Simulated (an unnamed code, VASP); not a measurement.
HfB: VASP beside the unnamed code

```xyz
4
Lattice="2.4169 2.4169 0.0000 -2.4169 2.4169 0.0000 0.0513 0.0513 4.8338" Properties=species:S:1:pos:R:3 pbc="T T T"
Hf    0.0000    2.4169    0.0000
Hf    0.0256    0.0256    2.4169
B     0.0000    0.0000    0.0000
B     0.0256    2.4425    2.4169
```

Change from the starting cell: shear of c along a, cell held, atoms relaxed: +1.5 %.

Alike in both runs: task single point; functional PBE; k mesh 12 × 12 × 10; occupations gaussian, width 0.1 eV; no spin polarisation.

|  | VASP | unnamed code |
| --- | --- | --- |
| version | VASP 6.6.1 | unnamed code |
| potentials or method | VASP PAW PBE potentials, release 64 (Hf_pv, B), cutoff 520 eV | scalar-relativistic, plane waves, PAW |
| valence electrons in the cell | 26 | 58 |

VASP gave:

- gap on the k mesh at the Fermi level (eV): none
- pressure (GPa): 0.1
- traceless stress, the component that is largest in VASP (GPa): -0.59

Problem. Which values does the unnamed code return?

Solution. gap on the k mesh at the Fermi level (eV): none; pressure (GPa): 0.0; traceless stress, the component that is largest in VASP (GPa): -0.61.

A gap of «none» marks a metal or a gap that the smearing closes. With one functional, cell and mesh, what is left measures potentials, basis and numerics. VASP's potentials hold 26 valence electrons a cell and the unnamed code's 58, so a difference there can come from the potentials and not from the codes.

Neither program's run includes spin-orbit coupling.
